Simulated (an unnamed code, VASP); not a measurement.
## One calculation of Y, two programs

INCAR

```
PREC     = Accurate       # precision mode
ENCUT    = 520            # plane-wave cutoff, eV
EDIFF    = 1E-6           # SCF threshold, eV
ISMEAR   = 0              # smearing method
SIGMA    = 0.1            # smearing width, eV
LREAL    = F              # projectors in reciprocal space
LASPH    = T              # aspherical terms in the spheres
NELM     = 80             # most SCF steps
ALGO     = Fast           # electronic algorithm
ISIF     = 2              # what is computed and relaxed
LWAVE    = F              # write WAVECAR
LCHARG   = T              # write CHGCAR
GGA      = PS             # functional
LELF     = T              # ELF
LVHAR    = T            
NBANDS   = 18             # bands
```

KPOINTS

```
Automatic mesh
0
Gamma
  14 14 10
```

Contents of POSCAR:

```
Y
1.0
    2.5631265264      2.5631265264      0.0000000000
   -2.5631265264      2.5631265264      0.0000000000
    0.0000000000      0.0000000000      5.1262530528
Y
2
Direct
    0.0000000000      0.0000000000      0.0000000000
    0.5000000000      0.5000000000      0.5000000000
```

Input for the unnamed code:

```yaml
crystal:
  lattice:
    - [2.5631265264, 2.5631265264, 0.0]
    - [-2.5631265264, 2.5631265264, 0.0]
    - [0.0, 0.0, 5.1262530528]
  atoms:
    - { symbol: "Y", position: [0.0, 0.0, 0.0] }
    - { symbol: "Y", position: [0.5, 0.5, 0.5] }
basis:
  ecutwfc: 420
kpoints:
  mp_grid: { grid: [14, 14, 10] }
hamiltonian:
  xc: pbesol
scf:
  occupations: { method: gaussian, width: 0.1 }
output:
  forces: true
  stress: true
  eigenvalues: true
```

Change from the starting cell: equal strain along all axes, cell held, atoms relaxed: +3.0 %.

Alike in both runs: task single point; functional PBEsol; k mesh 14 × 14 × 10; occupations gaussian, width 0.1 eV; no spin polarisation.

```csv
,VASP,unnamed code
version,VASP 6.6.1,unnamed code
potentials or method,"VASP PAW PBE potentials, release 64 (Y_sv)","scalar-relativistic, plane waves, PAW"
plane-wave cutoff (eV),520,420
valence electrons in the cell,22,22
```

|  | VASP | unnamed code | unnamed code less VASP |
| --- | --- | --- | --- |
| gap on the k mesh at the Fermi level (eV) | none | none | - |
| pressure (GPa) | -3.3 | -3.2 | +0.09 |

VASP's potentials were made for PBE, not for PBEsol. A gap of «none» marks a metal or a gap that the smearing closes.

Time and hardware:

- unnamed code: 9.5 s of wall time on 1 thread of an Arm Neoverse V1, started by `dft run input.yaml --threads 1 --pin off --max-ram 2560MiB --backend cpu --events-out ev --progress --plain --runs-dir out`.

Each run was timed once on a host shared with other jobs, which can slow it. A run may also have computed things that aren't shown. The unnamed code was a development build. These times show the scale of the cost.
